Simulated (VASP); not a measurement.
Crystal: AlP.

```xyz
2
Lattice="0.0000 2.7393 2.7393 2.7393 0.0000 2.7393 2.7393 2.7393 0.0000" Properties=species:S:1:pos:R:3 pbc="T T T"
Al    0.0000    0.0000    0.0000
P     1.3696    1.3696    1.3696
```

Base run:

| Quantity | Value |
| --- | --- |
| Program | VASP 6.6.1 |
| Functional | PBE |
| Potentials or basis | VASP PAW PBE potentials, release 64 (Al, P) |
| Cutoff | 500 eV |
| k mesh | 8 × 8 × 8 |
| Occupations | gaussian, width 0.01 eV |
| Spin | no spin polarisation |

Its results: band gap on the k mesh 1.60 eV, indirect (least direct gap 3.22 eV); pressure 1.3 GPa.

Task: After a change of settings the same cell gave: band gap on the k mesh 1.43 eV, indirect (least direct gap 3.11 eV); pressure 0.1 GPa. Which change was it?
A. functional from PBE to PBEsol; k mesh from 8 × 8 × 8 to 4 × 4 × 4
B. functional from PBE to r2SCAN; cutoff from 500 eV to 550 eV; k mesh from 8 × 8 × 8 to 4 × 4 × 4
C. k mesh from 8 × 8 × 8 to 6 × 6 × 6
D. k mesh from 8 × 8 × 8 to 4 × 4 × 4

Result: A.

Caveats: some runs use coarse meshes; the PAW data sets were made with another functional, which shifts forces and pressure a little (some runs).

Wall times with 2 atoms in the input: PBEsol single point, 8.2 s; PBE single point (3 runs), 8.7 to 21 s each; r2SCAN single point, 50 s. They ran on one MPI rank of AMD EPYC 7R13. Launch command: `mpirun -np 1 vasp_std > vasp.out`. This isn't a like-for-like benchmark. The hosts were shared, so the times are rough.
